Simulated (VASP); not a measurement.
Wanted: the native input for a VASP 6.6.1 run.

```
Task                   : single point
Functional             : PBE
Potentials or basis    : VASP PAW PBE potentials, release 64 (Ag, Ir)
Cutoff                 : 500 eV
k mesh                 : 11 × 11 × 11
Occupations            : fermi-dirac, width 0.0339 eV
Spin                   : no spin polarisation
Dipole correction      : no
Further INCAR settings : ALGO = Normal; EDIFF = 1e-06; NBANDS = 17
```

The structure of AgIr lies in POSCAR:

```
AgIr
1.0
    0.0000000000      2.6964570000      2.6964570000
    2.6964570000      0.0000000000      2.6964570000
    2.6964570000      2.6964570000      0.0000000000
Ag Ir
1 1
Direct
    0.0000000000      0.0000000000      0.0000000000
    0.2500000000      0.2500000000      0.2500000000
```

These files were run (other wordings do the same):

INCAR

```
  PREC = Accurate
  ENCUT = 500
  EDIFF = 1E-6
  ISMEAR = -1
  SIGMA = 0.0339
  LREAL = False
  LASPH = True
  NELM = 120
  ALGO = Normal
  ISIF = 2
  LWAVE = False
  LCHARG = True
  GGA = PE
  LELF = True
  LVHAR = True
  NBANDS = 17
  GGA_COMPAT = False
```

KPOINTS

```
Automatic mesh
0
Gamma
  11 11 11
```

Potentials or basis: VASP PAW PBE potentials, release 64 (Ag, Ir).

Command:

```bash
$ cat potpaw_PBE.64/Ag/POTCAR potpaw_PBE.64/Ir/POTCAR > POTCAR
$ mpirun -np 1 vasp_std > vasp.out
```

It gave:

```json
{
  "Pressure": "37.0 GPa",
  "Band gap on the k mesh": "zero (bands 10 and 11 overlap by 0.51 eV)"
}
```

Caveat: the cell stands under pressure; spin-orbit coupling is left out, which moves the levels of the heavy elements.

Run time: 30 s on 1 thread of Intel(R) Xeon(R) Platinum 8259CL CPU @ 2.50GHz (Skylake/Cascade Lake), on a shared host, peak memory 0.18 GiB.
